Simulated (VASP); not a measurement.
**Al2Ru: single point with PBEsol**

Crystal: Al2Ru.

```
CELL_PARAMETERS angstrom
-1.58076 1.59698 4.25582
1.54638 -1.54672 4.22454
1.56145 1.52740 -4.23725
ATOMIC_POSITIONS crystal
Al 0.63676 0.68697 0.01611
Al 0.31209 0.36472 0.02644
Ru 0.00039 0.99381 0.02013
```

```yaml
Program: VASP 6.6.1
Task: single point
Functional: PBEsol
Potentials_or_basis: VASP PAW PBE potentials, release 64 (Al, Ru_pv)
Cutoff: 520 eV
k_mesh: 4 × 4 × 4
Occupations: gaussian, width 0.1 eV
Spin: no spin polarisation
```

- Pressure: -0.4 GPa
- Largest force: 1.033 eV/Å
- Band gap on the k mesh: 0.17 eV, indirect (least direct gap 0.39 eV)

Forces on the atoms (eV/Å):
```
Al  -0.233  0.428 -0.862
Al  -0.494  0.268  0.629
Ru   0.727 -0.696  0.233
```

Stress tensor (GPa, compression positive):
```
 1.72  0.57  1.51
 0.57  0.64 -2.44
 1.51 -2.44 -3.64
```

Levels at points of the mesh, in eV from the valence-band top:
```csv
k point,band 6,band 7,band 8,band 9,band 10,band 11,band 12,band 13,band 14,band 15
"(0.00, 0.00, 0.00)",-3.79,-2.19,-2.05,-1.93,-0.89,2.26,4.40,5.86,6.01,6.33
"(0.50, 0.00, 0.00)",-4.55,-3.07,-2.71,-2.33,-1.43,0.54,3.02,5.01,6.81,8.22
"(0.00, 0.50, 0.00)",-4.58,-3.02,-2.78,-2.40,-1.46,0.58,2.93,5.20,6.72,8.08
"(0.50, 0.50, 0.00)",-3.70,-3.47,-3.22,-1.33,-0.11,0.28,1.74,1.81,4.67,5.37
"(0.00, 0.00, 0.50)",-3.54,-3.42,-3.19,-1.61,-0.25,0.28,1.70,1.87,4.90,5.27
"(0.50, 0.00, 0.50)",-4.54,-3.04,-2.70,-2.38,-1.46,0.60,3.02,5.05,6.78,8.11
"(0.00, 0.50, 0.50)",-4.58,-3.02,-2.82,-2.35,-1.42,0.51,2.83,5.22,6.91,8.11
"(0.50, 0.50, 0.50)",-3.96,-2.76,-1.61,-1.55,-0.87,3.00,3.19,5.96,6.26,8.52
```

Wall time 15 s on 1 thread of Intel(R) Xeon(R) 6975P-C (Granite Rapids), on a shared host, peak memory 0.2 GiB.

Caveat: the k points lie up to 0.72 Å⁻¹ apart; the PAW data sets were made with another functional, which shifts forces and pressure a little. A k mesh can miss the band edges.
